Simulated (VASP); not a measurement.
# Dy2B (P-3m1) in VASP: further runs, part 2 of 2

VASP 6.6.1. Earlier steps stand in the parts before.

## 4. Relaxation of cell and atoms, PBE

Input file INCAR:

```
ALGO     = Normal         # electronic algorithm
EDIFF    = 1E-7           # SCF threshold, eV
EDIFFG   = -0.04          # ionic threshold
ENCUT    = 500            # plane-wave cutoff, eV
GGA      = PE             # functional
GGA_COMPAT= F            
IBRION   = 2              # ionic algorithm
ISIF     = 3              # what is computed and relaxed
ISMEAR   = 0              # smearing method
LASPH    = T              # aspherical terms in the spheres
LCHARG   = F              # write CHGCAR
LMAXMIX  = 6              # l up to which the mixer works
LREAL    = F              # projectors in reciprocal space
LWAVE    = F              # write WAVECAR
NELM     = 200            # most SCF steps
NELMIN   = 4            
NSW      = 90             # ionic steps
PREC     = Accurate       # precision mode
SIGMA    = 0.1            # smearing width, eV
```

Input file KPOINTS:

```
k-points
0
Gamma
  6 6 4
```

Input file POSCAR:

```
Dy2B
1.0
    3.2669383800      0.0000000000      0.0000000000
   -1.6334691900      2.8292516300      0.0000000000
    0.0000000000      0.0000000000      6.2140256500
Dy B
2 1
Direct
    0.6666666700      0.3333333300      0.7542250200
    0.3333333300      0.6666666700      0.2457749800
    0.0000000000      0.0000000000      0.0000000000
```

Potentials or basis: VASP PAW PBE potentials, release 64 (Dy_3, B), 4f in core.

Started as:

```bash
cat potpaw_PBE.64/Dy_3/POTCAR potpaw_PBE.64/B/POTCAR > POTCAR
mpirun -np 1 vasp_std > vasp.out
```

OUTCAR:

```text
EDIFF = 1E-7
   EDIFFG = -0.04
   ENCUT = 500
   GGA = PE
   IBRION = 2
   ISIF = 3
   ISMEAR = 0
   LASPH = T
   LREAL = F
   NELM = 200
   NELMIN = 4
   NSW = 90
   PREC = Accurate

 ion  position               nearest neighbor table
   1  0.667  0.333  0.754-   3 2.43   3 2.43   3 2.43   2 3.59   2 3.59   2 3.59   2 3.68   2 3.68
                             2 3.68
   2  0.333  0.667  0.246-   3 2.43   3 2.43   3 2.43   1 3.59   1 3.59   1 3.59   1 3.68   1 3.68
                             1 3.68
   3  0.000  0.000  0.000-   1 2.43   2 2.43   1 2.43   2 2.43   1 2.43   2 2.43

  LATTYP: Found a hexagonal cell.
 ALAT       =     3.2669383800
 C/A-ratio  =     1.9020945384

  Lattice vectors:

 A1 = (   3.2669383800,   0.0000000000,   0.0000000000)
 A2 = (  -1.6334691900,   2.8292516300,   0.0000000000)
 A3 = (   0.0000000000,   0.0000000000,   6.2140256500)

Analysis of symmetry for initial positions (statically):
=====================================================================
 Subroutine PRICEL returns:
 Original cell was already a primitive cell.

 Routine SETGRP: Setting up the symmetry group for a
 hexagonal supercell.

 Subroutine GETGRP returns: Found 12 space group operations
 (whereof 12 operations were pure point group operations)
 out of a pool of 24 trial point group operations.
[... 166 lines left out ...]

------------------------ aborting loop because EDIFF is reached ----------------------------------------

  FORCE on cell =-STRESS in cart. coord.  units (eV):
  Direction    XX          YY          ZZ          XY          YZ          ZX
  --------------------------------------------------------------------------------------
  -------------------------------------------------------------------------------------
  Total        7.2038606      7.2038606      5.9090854     -0.0000000      0.0000000      0.0000000
  in kB      200.9510705    200.9510705    164.8334283     -0.0000000      0.0000000      0.0000000
  external PRESSURE =     188.9118564 kB  Pullay stress =       0.0000000 kB
[... 913 lines left out ...]
      1     -20.0343      2.00000
      2     -20.0343      2.00000
      3     -20.0197      2.00000
      4     -19.9787      2.00000
      5     -19.7727      2.00000
      6     -19.7727      2.00000
      7      -2.1560      2.00000
      8       1.1489      2.00000
      9       1.1489      2.00000
     10       2.1621      2.00000
     11       3.4740      0.00000
     12       3.5001      0.00000
     13       3.5001      0.00000
     14       5.4931      0.00000

[... ionic steps 4 to 12 ...]

--------------------------------------- Ionic step       13  -------------------------------------------

 number of electron      21.0000005 magnetization

------------------------ aborting loop because EDIFF is reached ----------------------------------------
[... 69 lines left out ...]
--------------------------------------- Ionic step       15  -------------------------------------------

 number of electron      21.0000002 magnetization

 Free energy of the ion-electron system (eV)
  ---------------------------------------------------
  ext. energy  EPLUGINS =         0.00000000
  ---------------------------------------------------
  free energy    TOTEN  =       -15.55916223 eV

  energy without entropy =      -15.53565045  energy(sigma->0) =      -15.54740634

 E-fermi :   2.5239     XC(G=0):  -9.4797

 val. band max:        2.5158750014   @ k =   0.5000   0.0000   0.5000
 cond. band min:       2.5247928725   @ k =   0.0000   0.3333   0.2500
 fundamental gap:      0.0089178711
 Fermi energy:         2.5238564091
[... 436 lines left out ...]
  FREE ENERGIE OF THE ION-ELECTRON SYSTEM (eV)
  ---------------------------------------------------
  free  energy   TOTEN  =       -15.5591622262 eV

  energy  without entropy=      -15.5356504512  energy(sigma->0) =      -15.54740634

 reached required accuracy - stopping structural energy minimisation
```

CONTCAR:

```text
Dy2B
   1.00000000000000
     3.7392823589632158   -0.0000000000000000    0.0000000000000000
    -1.8696411794816079    3.2383135152498328   -0.0000000000000000
     0.0000000000000000    0.0000000000000000    6.4309153603958560
  Dy              B
     2     1
Direct
     0.6666666699999979    0.3333333300000021    0.7825708788786065
     0.3333333300000021    0.6666666699999979    0.2174291211213935
     1.0000000000000000    0.0000000000000000    0.0000000000000000

  0.00000000E+00  0.00000000E+00  0.00000000E+00
  0.00000000E+00  0.00000000E+00  0.00000000E+00
  0.00000000E+00  0.00000000E+00  0.00000000E+00
```

Run time: 3 min. Hardware: 1 thread of Intel Xeon 8259CL, shared host; peak memory 0.19 GiB.

What came out:

```yaml
Free_energy: -15.5592 eV
Relaxed_volume: 25.96 Å³/atom
Relaxed_cell: a = 3.739 Å, b = 3.739 Å, c = 6.431 Å, α = 90.00°, β = 90.00°, γ = 120.00°
Space_group_after_relaxing_to_0.1_Å: P-3m1 (No. 164)
Energy_gained_by_relaxing: 285.3 meV/atom
Ionic_steps: 15
Pressure_after_relaxing: -0.2 GPa
Largest_force_after_relaxing: 0.027 eV/Å
Band_gap_on_the_k_mesh: zero (an odd number of electrons rules out a gap without spin polarisation)
```

Forces in eV/Å, atoms in the order of the input:
```
Dy   0.000  0.000 -0.027
Dy   0.000  0.000  0.027
B    0.000  0.000  0.000
```

Step by step:
```tsv
step	energy change (eV)	largest force (eV/Å)	pressure (GPa)	volume (Å³)
1	0.0000	1.0387	18.89	57.44
2	-0.5331	1.0416	-5.60	78.31
3	-0.6965	0.5548	0.27	70.39
4	-0.7461	0.4680	0.20	71.27
5	-0.7884	0.4532	0.04	72.58
6	-0.8120	0.3480	-0.28	74.99
7	-0.8314	0.0716	1.37	74.87
8	-0.8315	0.0417	1.25	74.87
9	-0.8501	0.0142	-0.02	77.40
10	-0.8516	0.0426	-0.51	78.46
11	-0.8540	0.0812	0.08	78.19
12	-0.8541	0.0623	-0.01	78.23
13	-0.8548	0.0454	-0.10	78.20
14	-0.8555	0.0130	-0.30	78.10
15	-0.8559	0.0269	-0.19	77.87
```

Final structure:
```
Dy B
1.0
     3.73928    0.00000    0.00000
    -1.86964    3.23831    0.00000
     0.00000    0.00000    6.43092
Dy B
2 1
Direct
  0.66667 0.33333 0.78257
  0.33333 0.66667 0.21743
  0.00000 0.00000 0.00000
```

Caveat: the k points lie up to 0.32 Å⁻¹ apart in the final cell, too coarse for converged energies and pressures of a metal; the volume moved by over 15 % at a fixed basis, so the end points are rough; spin-orbit coupling is left out, which moves the levels of the heavy elements; the 4f electrons are frozen in the core, so they carry no moment and show no levels. Spin polarisation is off, so any magnetic state and its effect on volume and gap are missing.

## 5. Overview

| task | cell | gap on the mesh (eV) | pressure (GPa) | largest force (eV/Å) |
| --- | --- | --- | --- | --- |
| single point | a = 3.267, b = 3.267, c = 6.214 Å, angles 90.0, 90.0, 120.0°, 3 atoms, atomic positions A | none | 18.9 | 1.04 |
| single point | a = 3.689, b = 3.689, c = 6.414 Å, angles 90.0, 90.0, 120.0°, 3 atoms, atomic positions B | none | 0.6 | 0.04 |
| relaxation of cell and atoms | relaxed from a = 3.267, b = 3.267, c = 6.214 Å, angles 90.0, 90.0, 120.0°, 3 atoms, atomic positions A | none | -0.2 | 0.03 |

Alike in all rows: level PBE; potentials or basis VASP PAW PBE potentials, release 64 (Dy_3, B), 4f in core; no spin polarisation; k mesh 6 × 6 × 4; cutoff (eV) 500; smearing gaussian 0.1 eV.

Caveats: some runs use coarse meshes; spin-orbit coupling is left out, which moves the levels of the heavy elements; the 4f electrons are frozen in the core, so they carry no moment and show no levels; forces of over 1 eV/Å act on the atoms, so gaps and moduli don't describe the material at rest (at least some runs); the volume moved by over 15 % at a fixed basis, so the end points are rough (at least some runs).

Absolute energies hang on the potentials; compare differences alone.

The gap in the log of VASP goes by the Fermi energy; the results here count the filled bands.